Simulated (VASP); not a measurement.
A run of VASP 6.6.1:

Contents of INCAR:

```
SYSTEM = Ni
PREC     = Accurate       ! precision mode
ENCUT    = 520            ! plane-wave cutoff, eV
EDIFF    = 1E-6           ! SCF threshold, eV
ISMEAR   = 0              ! smearing method
SIGMA    = 0.05           ! smearing width, eV
LREAL    = .FALSE.        ! projectors in reciprocal space
LASPH    = .TRUE.         ! aspherical terms in the spheres
NELM     = 150            ! most SCF steps
ALGO     = Normal         ! electronic algorithm
ISIF     = 2              ! what is computed and relaxed
LWAVE    = .FALSE.        ! write WAVECAR
LCHARG   = .TRUE.         ! write CHGCAR
ISPIN    = 2              ! spin polarisation
MAGMOM   = 0.8 -0.8       ! initial moments
LORBIT   = 11             ! projections on sites
LMAXMIX  = 4              ! l up to which the mixer works
GGA      = CA             ! functional
LELF     = .TRUE.         ! ELF
LVHAR    = .TRUE.       
NBANDS   = 21             ! bands
```

The input KPOINTS:

```
Automatic mesh
0
G
  14 14 10
  0 0 0
```

Contents of POSCAR:

```
Ni
1.0
    0.0000000000      1.7123229066     -1.7123229066
    0.0000000000      1.7123229066      1.7123229066
    3.4246458132      0.0000000000      0.0000000000
Ni
2
Direct
    0.0000000000      0.0000000000      0.0000000000
    0.5000000000      0.5000000000      0.5000000000
```

Potentials or basis: VASP PAW LDA potentials, release 64 (Ni).

Run with:

```bash
$ cat potpaw_LDA.64/Ni/POTCAR > POTCAR
$ mpirun -np 1 vasp_std > vasp.out
```

Hardware: 1 thread of Intel(R) Xeon(R) 6975P-C (Granite Rapids), on a shared host.

**Question.** Estimate the wall time of this run.

**Answer.** Wall time 70 s on 1 thread of Intel(R) Xeon(R) 6975P-C (Granite Rapids), with other jobs on the host, peak memory 0.22 GiB. Counts: scf iterations 15, k points 216.
